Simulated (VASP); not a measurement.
# H12CO5 in VASP: notebook

H12CO5 is run at these levels: PBEsol; tasks: single point.

Everything below comes from runs of VASP 6.6.1. Logs are shortened: lines on timing, memory, paths and dates and some standing lists are left out, and cuts for length are marked.

### 1 The cell of the first run

The cell holds a disordered packing, 18 atoms: a = 5.718 Å, b = 5.718 Å, c = 5.718 Å, α = 90.00°, β = 90.00°, γ = 90.00°.

### 2 Single point, PBEsol

The input, INCAR:

```
  ALGO = Normal
  EDIFF = 1E-6
  ENCUT = 520
  GGA = PS
  GGA_COMPAT = False
  ISIF = 2
  ISMEAR = -1
  LASPH = True
  LCHARG = False
  LREAL = False
  LWAVE = False
  NBANDS = 38
  NELM = 120
  PREC = Accurate
  SIGMA = 0.05
```

The input, KPOINTS:

```
k-points
0
Gamma
  1 1 1
```

The input, POSCAR:

```
H12CO5
1.0
    5.7184790000      0.0000000000      0.0000000000
    0.0000000000      5.7184790000      0.0000000000
    0.0000000000      0.0000000000      5.7184790000
O H C
5 12 1
Direct
    0.8797793959      0.1722835740      0.5614255119
    0.5074076516      0.0862117357      0.1375015979
   -0.0459912505      0.4722759321      0.1468572325
    0.1742771111      0.8893623637      0.8672585840
    0.4931730973      0.8681679167      0.5326416343
    0.7298444219      0.0923147571      0.5425043967
    0.8543705415      0.3326583870      0.5065507804
    0.6333327446      0.1483786161      0.0585994982
    0.3888271689      0.0302702869      0.0266679304
    0.0459562761      0.5766393476      0.0418817661
    0.0763489732      0.3761489725      0.2091115487
    0.0549097059      1.0140983293      0.8249046643
    0.2522349037      0.8685176600      0.7091396156
    0.6163352178      0.6776277398      0.8154091324
    0.5052392428      0.8922127720      0.3603580602
    0.4869476656      0.5082120613      0.5872190840
    0.7712365473      0.6360782299      0.5416650127
    0.5921329780      0.6671529265      0.6240820330
```

Potentials or basis: VASP PAW PBE potentials, release 64 (O, H, C).

Command:

```
$ cat potpaw_PBE.64/O/POTCAR potpaw_PBE.64/H/POTCAR potpaw_PBE.64/C/POTCAR > POTCAR
$ mpirun -np 1 vasp_gam > vasp.out
```

OUTCAR:

```text
EDIFF = 1E-6
   ENCUT = 520
   GGA = PS
   ISIF = 2
   ISMEAR = -1
   LASPH = True
   LREAL = False
   NELM = 120
   PREC = Accurate

 ion  position               nearest neighbor table
   1  0.880  0.172  0.561-   6 0.98   7 0.98
   2  0.507  0.086  0.138-   8 0.92   9 0.98
   3  0.954  0.472  0.147-  11 0.96  10 1.00
   4  0.174  0.889  0.867-  13 1.02  12 1.02
   5  0.493  0.868  0.533-  15 1.00  18 1.38
   6  0.730  0.092  0.543-   1 0.98
   7  0.854  0.333  0.507-   1 0.98
   8  0.633  0.148  0.059-   2 0.92
   9  0.389  0.030  0.027-   2 0.98
  10  0.046  0.577  0.042-   3 1.00
  11  0.076  0.376  0.209-   3 0.96
  12  0.055  0.014  0.825-   4 1.02
  13  0.252  0.869  0.709-   4 1.02
  14  0.616  0.678  0.815-  18 1.10
  15  0.505  0.892  0.360-   5 1.00
  16  0.487  0.508  0.587-  18 1.11
  17  0.771  0.636  0.542-  18 1.14
  18  0.592  0.667  0.624-  14 1.10  16 1.11  17 1.14   5 1.38

  LATTYP: Found a simple cubic cell.
 ALAT       =     5.7184790000

  Lattice vectors:

 A1 = (   5.7184790000,   0.0000000000,   0.0000000000)
 A2 = (   0.0000000000,   5.7184790000,   0.0000000000)
 A3 = (   0.0000000000,   0.0000000000,   5.7184790000)

Analysis of symmetry for initial positions (statically):
=====================================================================
 Subroutine PRICEL returns:
 Original cell was already a primitive cell.

 Routine SETGRP: Setting up the symmetry group for a
 simple cubic supercell.

 Subroutine GETGRP returns: Found  1 space group operations
 (whereof  1 operations were pure point group operations)
 out of a pool of 48 trial point group operations.

The static configuration has the point symmetry C_1 .

Analysis of symmetry for dynamics (positions and initial velocities):
=====================================================================
 Subroutine PRICEL returns:
 Original cell was already a primitive cell.

 Routine SETGRP: Setting up the symmetry group for a
 simple cubic supercell.

 Subroutine GETGRP returns: Found  1 space group operations
 (whereof  1 operations were pure point group operations)
 out of a pool of 48 trial point group operations.

The dynamic configuration has the point symmetry C_1 .

 Subroutine INISYM returns: Found  1 space group operations
 (whereof  1 operations are pure point group operations),
 and found     1 'primitive' translations

----------------------------------------------------------------------------------------

                                     Primitive cell

  volume of cell :     187.0000

  direct lattice vectors                    reciprocal lattice vectors
     5.718479000  0.000000000  0.000000000     0.174871675  0.000000000  0.000000000
     0.000000000  5.718479000  0.000000000     0.000000000  0.174871675  0.000000000
     0.000000000  0.000000000  5.718479000     0.000000000  0.000000000  0.174871675

  length of vectors
     5.718479000  5.718479000  5.718479000     0.174871675  0.174871675  0.174871675

  position of ions in fractional coordinates (direct lattice)
     0.879779396  0.172283574  0.561425512
     0.507407652  0.086211736  0.137501598
     0.954008749  0.472275932  0.146857232
     0.174277111  0.889362364  0.867258584
     0.493173097  0.868167917  0.532641634
     0.729844422  0.092314757  0.542504397
[... 10 lines left out ...]
     0.771236547  0.636078230  0.541665013
     0.592132978  0.667152927  0.624082033

  ion indices of the primitive-cell ions
   primitive index   ion index
                 1           1
                 2           2
                 3           3
                 4           4
                 5           5
                 6           6
[... 10 lines left out ...]
                17          17
                18          18

----------------------------------------------------------------------------------------

 KPOINTS: k-points

Automatic generation of k-mesh.
 Grid dimensions read from file:
 generate k-points for:    1    1    1

 Generating k-lattice:

  Cartesian coordinates                     Fractional coordinates (reciprocal lattice)
     0.174871675  0.000000000  0.000000000     1.000000000  0.000000000  0.000000000
     0.000000000  0.174871675  0.000000000     0.000000000  1.000000000  0.000000000
     0.000000000  0.000000000  0.174871675     0.000000000  0.000000000  1.000000000

  Length of vectors
     0.174871675  0.174871675  0.174871675

  Shift w.r.t. Gamma in fractional coordinates (k-lattice)
     0.000000000  0.000000000  0.000000000

 Subroutine IBZKPT returns following result:
 ===========================================

 Found      1 irreducible k-points:

 Following reciprocal coordinates:
            Coordinates               Weight
  0.000000  0.000000  0.000000      1.000000
   k-points           NKPTS =      1   k-points in BZ     NKDIM =      1   number of bands    NBANDS=     38
   number of dos      NEDOS =    301   number of ions     NIONS =     18
   total plane-waves  NPLWV = 110592
   dimension x,y,z NGX =    48 NGY =   48 NGZ =   48
   dimension x,y,z NGXF=    96 NGYF=   96 NGZF=   96
   ions per type =               5  12   1
   NGX,Y,Z   is equivalent  to a cutoff of  13.95, 13.95, 13.95 a.u.
   NGXF,Y,Z  is equivalent  to a cutoff of  27.91, 27.91, 27.91 a.u.
 SYSTEM =  unknown system
   PREC   = accura    normal or accurate (medium, high low for compatibility)
   ISTART =      0    job   : 0-new  1-cont  2-samecut
   ICHARG =      2    charge: 1-file 2-atom 10-const
   ISPIN  =      1    spin polarized calculation?
   LNONCOLLINEAR =      F non collinear calculations
   LSORBIT =      F    spin-orbit coupling
   LASPH  =      T    aspherical Exc in radial PAW
   ENCUT  =  520.0 eV  38.22 Ry    6.18 a.u.  10.63 10.63 10.63*2*pi/ulx,y,z
   NELM   =    120;   NELMIN=  2; NELMDL= -5     # of ELM steps
   EDIFF  = 0.1E-05   stopping-criterion for ELM
   LREAL  =      F    real-space projection
   EDIFFG = 0.1E-04   stopping-criterion for IOM
   NSW    =      0    number of steps for IOM
   IBRION =     -1    ionic relax: 0-MD 1-quasi-New 2-CG
   NFREE  =      0    steps in history (QN), initial steepest desc. (CG)
   ISIF   =      2    stress and relaxation
   ISYM   =      2    0-nonsym 1-usesym 2-fastsym
   POTIM  = 0.5000    time-step for ionic-motion
   TEBEG  =    0.0;   TEEND  =   0.0 temperature during run
   PSTRESS=    0.0 pullay stress
   NELECT =      46.0000    total number of electrons
   NUPDOWN=      -1.0000    fix difference up-down
   EMIN   =  10.00;   EMAX   =-10.00  energy-range for DOS
   EFERMI =   0.00;   METHOD = LEGACY
   ISMEAR =    -1;   SIGMA  =   0.05  broadening in eV -4-tet -1-fermi 0-gaus
   EFERMI_NEDOS =   21; number of points for ismear=-14 and -15
   IALGO  =     38    algorithm
   IMIX   =      4    mixing-type and parameters
     AMIX     =   0.40;   BMIX     =  1.00
     AMIX_MAG =   1.60;   BMIX_MAG =  1.00
  volume/ion in A,a.u.               =      10.39        70.11
  Fermi-wavevector in a.u.,A,eV,Ry     =   1.025763  1.938410 14.315903  1.052189
  Thomas-Fermi vector in A             =   2.159620
   LORBIT       =      0    0 simple, 1 ext, 2 COOP (PROOUT), +10 PAW based schemes
   GGA     = PS    functional components
   LHFCALC =     F    Hartree Fock is set to
   AEXX    =    0.0000 exact exchange contribution
   IVDW    =     0    specifies the selected vdW correction
   LEPSILON=     F    determine dielectric tensor
   LRPA    =     F    only Hartree local field effects (RPA)
 non-spin polarized calculation
  energy-cutoff  :      520.00
  volume of cell :      187.00
 maximum number of plane-waves:      2521
 NGX is ok and might be reduce to    42

 number of electron      45.9999993 magnetization

 Free energy of the ion-electron system (eV)
  ---------------------------------------------------
  ext. energy  EPLUGINS =         0.00000000
  ---------------------------------------------------
  free energy    TOTEN  =       -89.58321926 eV

  energy without entropy =      -89.58321926  energy(sigma->0) =      -89.58321926

 E-fermi :  -2.4892     XC(G=0):  -6.7193

 val. band max:       -3.7816469323   @ k =   0.0000   0.0000   0.0000
 cond. band min:       1.2152189620   @ k =   0.0000   0.0000   0.0000
 fundamental gap:      4.9968658943
 Fermi energy:        -2.4892294770

 k-point     1 :       0.0000    0.0000    0.0000
  band No.  band energies     occupation
      1     -23.2211      2.00000
      2     -22.2672      2.00000
      3     -22.0139      2.00000
      4     -21.7399      2.00000
      5     -21.5895      2.00000
      6     -14.0551      2.00000
[... 27 lines left out ...]
     34       7.5181      0.00000
     35       7.9167      0.00000
 [bands above 35 left out]

------------------------ aborting loop because EDIFF is reached ----------------------------------------

  FORCE on cell =-STRESS in cart. coord.  units (eV):
  Direction    XX          YY          ZZ          XY          YZ          ZX
  --------------------------------------------------------------------------------------
  -------------------------------------------------------------------------------------
  Total        1.5864758     -0.4412180     -0.2034732     -0.0012294      0.4967333      0.1123564
  in kB       13.5925972     -3.7802649     -1.7433163     -0.0105329      4.2559085      0.9626462
  external PRESSURE =       2.6896720 kB  Pullay stress =       0.0000000 kB

 VOLUME and BASIS-vectors are now :
 -----------------------------------------------------------------------------
  energy-cutoff  :      520.00
  volume of cell :      187.00
      direct lattice vectors                 reciprocal lattice vectors
     5.718479000  0.000000000  0.000000000     0.174871675  0.000000000  0.000000000
     0.000000000  5.718479000  0.000000000     0.000000000  0.174871675  0.000000000
     0.000000000  0.000000000  5.718479000     0.000000000  0.000000000  0.174871675

 POSITION                                       TOTAL-FORCE (eV/Angst)
 -----------------------------------------------------------------------------------
      5.03100      0.98520      3.21050         0.629303      0.150874      0.283716
      2.90160      0.49300      0.78630        -2.085056     -1.024483      2.139505
      5.45548      2.70070      0.83980         0.077699      0.783473     -0.770347
      0.99660      5.08580      4.95940        -0.772480      0.788403     -0.771928
      2.82020      4.96460      3.04590        -0.808682      0.859318      0.356523
      4.17360      0.52790      3.10230        -0.459351     -0.196252     -0.015804
[... 10 lines left out ...]
      4.41030      3.63740      3.09750        -0.596893      0.243895      0.427893
      3.38610      3.81510      3.56880         1.693563     -1.464746     -0.441390
 -----------------------------------------------------------------------------------
    total drift:                               -0.000148     -0.000227     -0.000696

  FREE ENERGIE OF THE ION-ELECTRON SYSTEM (eV)
  ---------------------------------------------------
  free  energy   TOTEN  =       -89.5832192572 eV

  energy  without entropy=      -89.5832192572  energy(sigma->0) =      -89.58321926
```

It took 24 s on 1 thread of AMD EPYC 7R43 (Zen 3), shared host; peak memory 0.27 GiB.

What came out:

| Item | Value |
| --- | --- |
| Free energy | -89.5832 eV |
| Pressure | 0.3 GPa |
| Largest force | 3.188 eV/Å |

Forces on the atoms (eV/Å):
```
O    0.629  0.151  0.284
O   -2.085 -1.024  2.140
O    0.078  0.783 -0.770
O   -0.772  0.788 -0.772
O   -0.809  0.859  0.357
H   -0.459 -0.196 -0.016
H   -0.051 -0.159  0.018
H    2.489  1.280 -1.526
H   -0.556 -0.350 -0.684
H   -0.617  0.125  0.215
H    0.562 -0.840  0.487
H    0.658 -0.833  0.153
H   -0.021  0.225  0.589
H   -0.120  0.279 -0.124
H    0.104  0.145 -0.322
H   -0.127 -0.011 -0.013
H   -0.597  0.244  0.428
C    1.694 -1.465 -0.441
```

Stress tensor (GPa, compression positive):
```
 1.36  0.00  0.10
 0.00 -0.38  0.43
 0.10  0.43 -0.17
```

Caveat: the k points lie up to 1.10 Å⁻¹ apart, too coarse for converged energies, forces and pressures; the PAW data sets were made with another functional, which shifts forces and pressure a little.

### 3 Single point, PBEsol

The input, INCAR:

```
  ALGO = Normal
  EDIFF = 1E-6
  ENCUT = 520
  GGA = PS
  GGA_COMPAT = F
  ISIF = 2
  ISMEAR = -1
  LASPH = T
  LCHARG = F
  LREAL = F
  LWAVE = F
  NBANDS = 38
  NELM = 120
  PREC = Accurate
  SIGMA = 0.05
```

KPOINTS is that of step 2.

The input, POSCAR:

```
H12CO5
1.0
    5.7184790000      0.0000000000      0.0000000000
    0.0000000000      5.7184790000      0.0000000000
    0.0000000000      0.0000000000      5.7184790000
O H C
5 12 1
Direct
    0.8600188966      0.1553559959      0.5325541984
    0.5266085615      0.0581273447      0.1521908186
   -0.0368454619      0.4819463357      0.1588359422
    0.1393552376      0.9261553640      0.8581127954
    0.4678516787      0.8631665868      0.5579630528
    0.7055022848      0.0833788145      0.5707286850
    0.8309377371      0.3092780440      0.4523230740
    0.6748123059      0.1236167869      0.1293176035
    0.4167192010      0.0407101259      0.0137274265
    0.0198129608      0.6357284865      0.1152229465
    0.0950602424      0.3858893248      0.1439543627
    0.0617996499      1.0493174846      0.7726530079
    0.2547005943      0.8909362087      0.7314007798
    0.6138695272      0.6079238903      0.7641017830
    0.4631301435      0.9137744495      0.3953848567
    0.4361999056      0.4969852998      0.5149446208
    0.7384481083      0.6207944455      0.4812993105
    0.5678083281      0.6319162840      0.5734391960
```

Potentials or basis: VASP PAW PBE potentials, release 64 (O, H, C).

Command:

```
$ cat potpaw_PBE.64/O/POTCAR potpaw_PBE.64/H/POTCAR potpaw_PBE.64/C/POTCAR > POTCAR
$ mpirun -np 1 vasp_gam > vasp.out
```

It took 20 s on 1 thread of AMD EPYC 7R43 (Zen 3), shared host; peak memory 0.27 GiB.

The run converged. Its results:

```
Free energy   : -89.4420 eV
Pressure      : 0.2 GPa
Largest force : 3.234 eV/Å
```

Forces in eV/Å, atoms in the order of the input:
```
O   -0.255  0.785 -0.209
O   -3.038 -1.105  0.088
O   -1.628  0.781  0.435
O    0.803 -0.250  0.715
O    0.243 -0.874  0.919
H    0.398  0.209 -0.215
H    0.236 -1.014  0.462
H    1.745  0.865 -0.839
H    0.763  0.190  0.640
H   -0.061  0.612 -0.355
H    1.653 -1.435 -0.165
H   -1.218  0.868 -0.328
H    0.374 -0.545 -0.031
H   -0.413 -0.121 -0.826
H    0.062  0.469 -1.405
H    0.602  0.352  0.136
H   -0.346  0.125 -0.272
C    0.079  0.089  1.248
```

Stress tensor (GPa, compression positive):
```
 1.10 -1.84 -1.66
-1.84 -0.61  0.15
-1.66  0.15  0.02
```

Levels at points of the mesh, in eV from the Fermi level:
| k point | band 19 | band 20 | band 21 | band 22 | band 23 | band 24 | band 25 | band 26 | band 27 | band 28 |
| --- | --- | --- | --- | --- | --- | --- | --- | --- | --- | --- |
| (0.00, 0.00, 0.00) | -1.90 | -1.76 | -1.62 | -1.31 | -1.27 | 3.78 | 6.91 | 7.24 | 7.50 | 7.75 |

Caveat: the k points lie up to 1.10 Å⁻¹ apart, too coarse for converged energies, forces and pressures; the PAW data sets were made with another functional, which shifts forces and pressure a little.
